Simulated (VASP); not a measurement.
Write the native input for VASP 6.6.1 that does the following.

```yaml
Task: single point
Functional: PBE
Potentials_or_basis: VASP PAW PBE potentials, release 64 (Ir, F, Ba_sv)
Cutoff: 520 eV
k_mesh: 3 × 3 × 3
Occupations: fermi-dirac, width 0.1 eV
Spin: no spin polarisation
Dipole_correction: no
Further_INCAR_settings: ALGO = Normal; EDIFF = 1e-06; NBANDS = 36
```

The structure of BaIrF5 lies in POSCAR:

```
BaIrF5
1.0
    3.7388330000      2.1586210000      2.4541690000
   -3.7388330000      2.1586210000      2.4541690000
    0.0000000000     -4.3172320000      2.4541690000
Ir F Ba
1 5 1
Direct
   -0.0008196852      0.0012001964      0.0013414566
    0.4991788674      0.5013014549      1.0013357711
    0.9479655498      0.2981379164      0.2711897601
    0.2965583077      0.9500908404      0.2707223125
    0.0504247546      0.7042413332      0.7315180340
    0.7018446221      0.0523162800      0.7319225746
    0.4991471188      0.5012533910      0.5013273664
```

The input as run:

INCAR

```
ALGO = Normal
EDIFF = 1E-6
ENCUT = 520
GGA = PE
GGA_COMPAT = F
ISIF = 2
ISMEAR = -1
LASPH = T
LCHARG = T
LELF = T
LREAL = F
LVHAR = T
LWAVE = F
NBANDS = 36
NELM = 120
PREC = Accurate
SIGMA = 0.1
```

KPOINTS

```
k-points
0
Gamma
  3 3 3
```

Potentials or basis: VASP PAW PBE potentials, release 64 (Ir, F, Ba_sv).

Launch:

```console
$ cat potpaw_PBE.64/Ir/POTCAR potpaw_PBE.64/F/POTCAR potpaw_PBE.64/Ba_sv/POTCAR > POTCAR
$ mpirun -np 1 vasp_std > vasp.out
```

It gave:

```yaml
Pressure: 3.7 GPa
Largest_force: 0.221 eV/Å
Band_gap_on_the_k_mesh: zero (bands 27 and 28 overlap by 0.05 eV)
```

Caveat: the k points lie up to 0.43 Å⁻¹ apart; spin-orbit coupling is left out, which moves the levels of the heavy elements.

Wall time 56 s on 1 thread of Intel(R) Xeon(R) Processor (Emerald Rapids), on a shared host, peak memory 0.27 GiB.
